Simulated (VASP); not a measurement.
## GaN: relaxation of the atoms with PBE

System: GaN, a slab with vacuum.

```
Ga N
1.0
     3.21627    0.00000    0.00000
     0.00000    4.54849    0.00000
     0.00000    0.00000   20.82440
Ga N
4 4
Direct
  0.00000 0.87500 0.38416
  0.50000 0.37500 0.46139
  0.00000 0.87500 0.53861
  0.50000 0.37500 0.61584
  0.50000 0.62500 0.38416
  0.00000 0.12500 0.46139
  0.50000 0.62500 0.53861
  0.00000 0.12500 0.61584
```

```
Program                : VASP 6.6.1
Task                   : relaxation of the atoms
Functional             : PBE
Potentials or basis    : VASP PAW PBE potentials, release 64 (Ga_d, N)
Cutoff                 : 520 eV
k mesh                 : 8 × 6 × 1
Occupations            : fermi-dirac, width 0.02 eV
Spin                   : no spin polarisation
Dipole correction      : yes
Further INCAR settings : ALGO = Normal; EDIFF = 1e-07; IBRION = 2; EDIFFG = -0.01; NSW = 60
```

```
Energy gained by relaxing    : 113.8 meV/atom
Ionic steps                  : 14
Largest force after relaxing : 0.008 eV/Å
Band gap on the k mesh       : 1.53 eV (least direct gap 1.71 eV)
```

Forces in eV/Å, atoms in the order of the input:
```
Ga   0.000  0.002  0.001
Ga   0.000  0.004  0.007
Ga   0.000  0.004 -0.007
Ga   0.000  0.002 -0.001
N    0.000 -0.006  0.003
N    0.000  0.000  0.000
N    0.000  0.000  0.000
N    0.000 -0.006 -0.003
```

Step by step:
```
step  energy change (eV)  largest force (eV/Å)  pressure (GPa)
   1              0.0000                2.6663           -1.76
   2             -0.6973                1.1115           -0.83
   3             -0.7669                0.7421           -0.35
   4             -0.8629                0.4292           -0.20
   5             -0.8852                0.3782           -0.03
   6             -0.9036                0.1541            0.06
   7             -0.9046                0.1677            0.09
   8             -0.9088                0.0801            0.19
   9             -0.9092                0.0680            0.22
  10             -0.9104                0.0452            0.29
  11             -0.9105                0.0431            0.32
  12             -0.9107                0.0263            0.37
  13             -0.9107                0.0180            0.36
  14             -0.9108                0.0080            0.37
```

Final structure:
```cif
data_structure
_symmetry_space_group_name_H-M 'P 1'
_symmetry_Int_Tables_number 1
_cell_length_a 3.2163
_cell_length_b 4.5485
_cell_length_c 20.8244
_cell_angle_alpha 90.000
_cell_angle_beta 90.000
_cell_angle_gamma 90.000
_cell_volume 304.64
loop_
_atom_site_label
_atom_site_type_symbol
_atom_site_fract_x
_atom_site_fract_y
_atom_site_fract_z
_atom_site_occupancy
Ga1 Ga 0.00000 0.83868 0.39471 1
Ga2 Ga 0.50000 0.38278 0.45773 1
Ga3 Ga 0.00000 0.88278 0.54227 1
Ga4 Ga 0.50000 0.33868 0.60529 1
N1 N 0.50000 0.63934 0.38256 1
N2 N 0.00000 0.13921 0.46094 1
N3 N 0.50000 0.63921 0.53906 1
N4 N 0.00000 0.13934 0.61744 1
```

Levels at points of the mesh, in eV from the valence-band top:
```
           k point  band 32  band 33  band 34  band 35  band 36  band 37  band 38  band 39  band 40  band 41
(0.00, 0.00, 0.00)    -1.69    -0.61    -0.35    -0.23    -0.18     1.53     3.04     3.87     4.71     5.60
(0.50, 0.00, 0.00)    -2.43    -1.83    -1.83    -0.33    -0.33     3.02     3.02     4.70     4.70     6.15
(0.00, 0.50, 0.00)    -1.21    -1.12    -1.12    -0.24    -0.24     3.40     3.40     4.72     4.72     5.16
(0.50, 0.50, 0.00)    -2.60    -1.43    -1.43    -0.36    -0.36     3.34     3.34     5.86     5.86     6.57
```

Wall time 29 min on 4 MPI ranks on AMD EPYC 7R43 64-Core Processor (Zen 3), with other jobs on the host, peak memory 0.48 GiB a rank.
